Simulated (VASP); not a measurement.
# SnS2 in VASP: single point with revPBE+D3(BJ)

Aim: the single point of SnS2 with revPBE+D3(BJ).

All numbers are computed with VASP 6.6.1; they aren't measurements. Logs are shortened: lines on timing, memory, paths and dates and some standing lists are left out, and cuts for length are marked.

**1. The cell of the first run**

The cell holds a slab with vacuum, 3 atoms: a = 3.697 Å, b = 3.697 Å, c = 24.320 Å, α = 90.00°, β = 90.00°, γ = 120.00°.

**2. Single point, revPBE+D3(BJ)**

INCAR

```
SYSTEM = SnS2
PREC = Accurate
ENCUT = 400
EDIFF = 1E-6
ISMEAR = 0
SIGMA = 0.04
LREAL = .False.
LASPH = .True.
NELM = 120
ALGO = Normal
ISIF = 2
LWAVE = .False.
LCHARG = .False.
LDIPOL = .True.
IDIPOL = 3
DIPOL = 0.5 0.5 0.376
GGA = RE
IVDW = 12
NBANDS = 20
GGA_COMPAT = .False.
NELMDL = -8
```

KPOINTS

```
Automatic mesh
0
Gamma
  12 12 1
  0 0 0
```

POSCAR

```
SnS2
1.0
    3.6968259238      0.0000000000      0.0000000000
   -1.8484129619      3.2015451633      0.0000000000
    0.0000000000      0.0000000000     24.3200000000
S Sn
2 1
Direct
    0.3333333333      0.6666666667      0.3158194122
    0.6666666667      0.3333333333      0.4367871979
    0.0000000000      0.0000000000      0.3763268537
```

Potentials or basis: VASP PAW PBE potentials, release 64 (S, Sn_d).

Run with:

```bash
$ cat potpaw_PBE.64/S/POTCAR potpaw_PBE.64/Sn_d/POTCAR > POTCAR
$ mpirun -np 1 vasp_std > vasp.out
```

OUTCAR:

```text
SYSTEM = SnS2
   PREC = Accurate
   ENCUT = 400
   EDIFF = 1E-6
   ISMEAR = 0
   LREAL = .False.
   LASPH = .True.
   NELM = 120
   ISIF = 2
   GGA = RE
   IVDW = 12
   NELMDL = -8
 IVDW          = 12

 ion  position               nearest neighbor table
   1  0.333  0.667  0.316-   3 2.59   3 2.59   3 2.59
   2  0.667  0.333  0.437-   3 2.59   3 2.59   3 2.59
   3  0.000  0.000  0.376-   2 2.59   2 2.59   2 2.59   1 2.59   1 2.59   1 2.59

  LATTYP: Found a hexagonal cell.
 ALAT       =     3.6968259238
 C/A-ratio  =     6.5786164946

  Lattice vectors:

 A1 = (   3.6968259238,   0.0000000000,   0.0000000000)
 A2 = (  -1.8484129619,   3.2015451633,   0.0000000000)
 A3 = (   0.0000000000,   0.0000000000,  24.3200000000)

Analysis of symmetry for initial positions (statically):
=====================================================================
 Subroutine PRICEL returns:
 Original cell was already a primitive cell.

 Routine SETGRP: Setting up the symmetry group for a
 hexagonal supercell.

 Subroutine GETGRP returns: Found  6 space group operations
 (whereof  6 operations were pure point group operations)
 out of a pool of 24 trial point group operations.

The static configuration has the point symmetry C_3v.

Analysis of symmetry for dynamics (positions and initial velocities):
=====================================================================
 Subroutine PRICEL returns:
 Original cell was already a primitive cell.

 Routine SETGRP: Setting up the symmetry group for a
 hexagonal supercell.

 Subroutine GETGRP returns: Found  6 space group operations
 (whereof  6 operations were pure point group operations)
 out of a pool of 24 trial point group operations.

The dynamic configuration has the point symmetry C_3v.

 Subroutine INISYM returns: Found  6 space group operations
 (whereof  6 operations are pure point group operations),
 and found     1 'primitive' translations

----------------------------------------------------------------------------------------

                                     Primitive cell

  volume of cell :     287.8407

  direct lattice vectors                    reciprocal lattice vectors
     3.696825924  0.000000000  0.000000000     0.270502323  0.156174589  0.000000000
    -1.848412962  3.201545163  0.000000000     0.000000000  0.312349178  0.000000000
     0.000000000  0.000000000 24.320000000     0.000000000  0.000000000  0.041118421

  length of vectors
     3.696825924  3.696825924 24.320000000     0.312349178  0.312349178  0.041118421

  position of ions in fractional coordinates (direct lattice)
     0.333333333  0.666666667  0.315819412
     0.666666667  0.333333333  0.436787198
     0.000000000  0.000000000  0.376326854

  ion indices of the primitive-cell ions
   primitive index   ion index
                 1           1
                 2           2
                 3           3

----------------------------------------------------------------------------------------

 KPOINTS: Automatic mesh

Automatic generation of k-mesh.
 Grid dimensions read from file:
 generate k-points for:   12   12    1

 Generating k-lattice:

  Cartesian coordinates                     Fractional coordinates (reciprocal lattice)
     0.022541860  0.013014549  0.000000000     0.083333333  0.000000000  0.000000000
     0.000000000  0.026029098  0.000000000     0.000000000  0.083333333  0.000000000
     0.000000000  0.000000000  0.041118421     0.000000000  0.000000000  1.000000000

  Length of vectors
     0.026029098  0.026029098  0.041118421

  Shift w.r.t. Gamma in fractional coordinates (k-lattice)
     0.000000000  0.000000000  0.000000000

 Subroutine IBZKPT returns following result:
 ===========================================

 Found     19 irreducible k-points:

 Following reciprocal coordinates:
            Coordinates               Weight
  0.000000  0.000000  0.000000      1.000000
  0.083333  0.000000  0.000000      6.000000
  0.166667  0.000000  0.000000      6.000000
  0.250000  0.000000  0.000000      6.000000
  0.333333  0.000000  0.000000      6.000000
  0.416667  0.000000  0.000000      6.000000
[... 11 lines left out ...]
  0.333333  0.250000  0.000000     12.000000
  0.333333  0.333333  0.000000      2.000000
   k-points           NKPTS =     19   k-points in BZ     NKDIM =     19   number of bands    NBANDS=     20
   number of dos      NEDOS =    301   number of ions     NIONS =      3
   total plane-waves  NPLWV =  92160
   dimension x,y,z NGX =    24 NGY =   24 NGZ =  160
   dimension x,y,z NGXF=    48 NGYF=   48 NGZF=  320
   ions per type =               2   1
   NGX,Y,Z   is equivalent  to a cutoff of  10.79, 10.79, 10.94 a.u.
   NGXF,Y,Z  is equivalent  to a cutoff of  21.59, 21.59, 21.87 a.u.
 SYSTEM =  SnS2
   PREC   = accura    normal or accurate (medium, high low for compatibility)
   ISTART =      0    job   : 0-new  1-cont  2-samecut
   ICHARG =      2    charge: 1-file 2-atom 10-const
   ISPIN  =      1    spin polarized calculation?
   LNONCOLLINEAR =      F non collinear calculations
   LSORBIT =      F    spin-orbit coupling
   LASPH  =      T    aspherical Exc in radial PAW
   ENCUT  =  400.0 eV  29.40 Ry    5.42 a.u.   6.03  6.03 39.66*2*pi/ulx,y,z
   NELM   =    120;   NELMIN=  2; NELMDL= -8     # of ELM steps
   EDIFF  = 0.1E-05   stopping-criterion for ELM
   LREAL  =      F    real-space projection
   EDIFFG = 0.1E-04   stopping-criterion for IOM
   NSW    =      0    number of steps for IOM
   IBRION =     -1    ionic relax: 0-MD 1-quasi-New 2-CG
   NFREE  =      0    steps in history (QN), initial steepest desc. (CG)
   ISIF   =      2    stress and relaxation
   ISYM   =      2    0-nonsym 1-usesym 2-fastsym
   POTIM  = 0.5000    time-step for ionic-motion
   TEBEG  =    0.0;   TEEND  =   0.0 temperature during run
   PSTRESS=    0.0 pullay stress
   NELECT =      26.0000    total number of electrons
   NUPDOWN=      -1.0000    fix difference up-down
   EMIN   =  10.00;   EMAX   =-10.00  energy-range for DOS
   EFERMI =   0.00;   METHOD = LEGACY
   ISMEAR =     0;   SIGMA  =   0.04  broadening in eV -4-tet -1-fermi 0-gaus
   EFERMI_NEDOS =   21; number of points for ismear=-14 and -15
   IALGO  =     38    algorithm
   IMIX   =      4    mixing-type and parameters
     AMIX     =   0.40;   BMIX     =  1.00
     AMIX_MAG =   1.60;   BMIX_MAG =  1.00
  volume/ion in A,a.u.               =      95.95       647.48
  Fermi-wavevector in a.u.,A,eV,Ry     =   0.734540  1.388079  7.341002  0.539548
  Thomas-Fermi vector in A             =   1.827517
   LORBIT       =      0    0 simple, 1 ext, 2 COOP (PROOUT), +10 PAW based schemes
   GGA     = RE    functional components
   LHFCALC =     F    Hartree Fock is set to
   AEXX    =    0.0000 exact exchange contribution
   IVDW    =    12    specifies the selected vdW correction
   LEPSILON=     F    determine dielectric tensor
   LRPA    =     F    only Hartree local field effects (RPA)
 non-spin polarized calculation
 Gauss-broadening in eV      SIGMA  =   0.04
  energy-cutoff  :      400.00
  volume of cell :      287.84
 maximum number of plane-waves:      5286
   NGX = 13   NGY = 13   NGZ = 79

 number of electron      26.0000016 magnetization

 dipolmoment           0.000000      0.000000     -0.000212 electrons x Angstroem

 Free energy of the ion-electron system (eV)
  ---------------------------------------------------
  ext. energy  EPLUGINS =         0.00000000
  ---------------------------------------------------
  free energy    TOTEN  =       -12.43113932 eV

  energy without entropy =      -12.43113932  energy(sigma->0) =      -12.43113932

 E-fermi :  -3.8603     XC(G=0):  -2.6980

 val. band max:       -4.0824569495   @ k =   0.1667   0.0000   0.0000
 cond. band min:      -2.4204554153   @ k =   0.5000   0.0000   0.0000
 fundamental gap:      1.6620015342
 Fermi energy:        -3.8603063622

 k-point     1 :       0.0000    0.0000    0.0000
  band No.  band energies     occupation
      1     -24.8385      2.00000
      2     -24.8385      2.00000
      3     -24.8068      2.00000
      4     -24.7816      2.00000
      5     -24.7816      2.00000
      6     -17.3413      2.00000
[... 12 lines left out ...]
     19       2.2619      0.00000
     20       2.8452      0.00000

 k-point     2 :       0.0833    0.0000    0.0000
  band No.  band energies     occupation
      1     -24.8423      2.00000
      2     -24.8349      2.00000
      3     -24.8040      2.00000
      4     -24.7840      2.00000
      5     -24.7813      2.00000
      6     -17.2675      2.00000
[... 12 lines left out ...]
     19       2.4237      0.00000
     20       2.9649      0.00000

 k-point     3 :       0.1667    0.0000    0.0000
  band No.  band energies     occupation
      1     -24.8537      2.00000
      2     -24.8259      2.00000
      3     -24.7975      2.00000
      4     -24.7884      2.00000
      5     -24.7796      2.00000
      6     -17.0505      2.00000
[... 12 lines left out ...]
     19       2.8283      0.00000
     20       3.2973      0.00000

 k-point     4 :       0.2500    0.0000    0.0000
  band No.  band energies     occupation
      1     -24.8708      2.00000
      2     -24.8171      2.00000
      3     -24.8008      2.00000
      4     -24.7806      2.00000
      5     -24.7738      2.00000
      6     -16.7053      2.00000
[... 314 lines left out ...]
 k-point    18 :       0.3333    0.2500    0.0000
  band No.  band energies     occupation
      1     -24.8760      2.00000
      2     -24.8415      2.00000
      3     -24.7918      2.00000
      4     -24.7715      2.00000
      5     -24.7585      2.00000
      6     -15.3402      2.00000
[... 12 lines left out ...]
     19       5.0780      0.00000
     20       5.3805      0.00000

 k-point    19 :       0.3333    0.3333    0.0000
  band No.  band energies     occupation
      1     -24.8593      2.00000
      2     -24.8591      2.00000
      3     -24.7793      2.00000
      4     -24.7793      2.00000
      5     -24.7622      2.00000
      6     -15.1023      2.00000
[... 12 lines left out ...]
     19       5.2014      0.00000
     20       5.2053      0.00000

------------------------ aborting loop because EDIFF is reached ----------------------------------------

 vacuum level on the upper side and lower side of the slab       (xc-potential included)        -0.079        -0.075

 Edisp (eV)   -1.37411

 E8    (eV) :    -0.9673

  FORCE on cell =-STRESS in cart. coord.  units (eV):
  Direction    XX          YY          ZZ          XY          YZ          ZX
  --------------------------------------------------------------------------------------
  -------------------------------------------------------------------------------------
  Total      -0.81679    -0.81679     0.03971     0.00000     0.00000     0.00000
  in kB      -4.54642    -4.54642     0.22105     0.00000     0.00000     0.00000
  external pressure =       -2.96 kB  Pullay stress =        0.00 kB

 VOLUME and BASIS-vectors are now :
 -----------------------------------------------------------------------------
  energy-cutoff  :      400.00
  volume of cell :      287.84
      direct lattice vectors                 reciprocal lattice vectors
     3.696825924  0.000000000  0.000000000     0.270502323  0.156174589  0.000000000
    -1.848412962  3.201545163  0.000000000     0.000000000  0.312349178  0.000000000
     0.000000000  0.000000000 24.320000000     0.000000000  0.000000000  0.041118421

 POSITION                                       TOTAL-FORCE (eV/Angst)
 -----------------------------------------------------------------------------------
     -0.00000      2.13436      7.68073         0.000000     -0.000000     -0.019199
      1.84841      1.06718     10.62266         0.000000      0.000000      0.029915
      0.00000      0.00000      9.15227        -0.000000      0.000000     -0.010716
 -----------------------------------------------------------------------------------
    total drift:                                0.000000      0.000000      0.000027

  FREE ENERGIE OF THE ION-ELECTRON SYSTEM (eV)
  ---------------------------------------------------
  free  energy   TOTEN  =       -13.8052489824 eV

  energy  without entropy=      -13.8052489824  energy(sigma->0) =      -13.80524898

 vacuum level on the upper side and lower side of the slab         2.577         2.581
```

It took 2.2 min on 1 thread of Intel Xeon 8481C, shared host; peak memory 0.32 GiB.

What came out:

```yaml
Free_energy: -13.8052 eV
Largest_force: 0.030 eV/Å
Band_gap_on_the_k_mesh: 1.66 eV (least direct gap 1.89 eV)
Dispersion_energy_per_atom: -0.458 eV
```

Forces in eV/Å, atoms in the order of the input:
```
S    0.000  0.000 -0.019
S    0.000  0.000  0.030
Sn   0.000  0.000 -0.011
```

Levels at points of the mesh, in eV from the valence-band top:
| k point | band 10 | band 11 | band 12 | band 13 | band 14 | band 15 | band 16 | band 17 |
| --- | --- | --- | --- | --- | --- | --- | --- | --- |
| (0.00, 0.00, 0.00) | -0.47 | -0.47 | -0.11 | -0.11 | 2.44 | 3.89 | 5.47 | 5.47 |
| (0.50, 0.00, 0.00) | -2.18 | -1.91 | -0.43 | -0.23 | 1.66 | 4.90 | 6.50 | 6.56 |

Caveat: the PAW data sets were made with another functional, which shifts forces and pressure a little; spin-orbit coupling is left out, which moves the levels of the heavy elements.
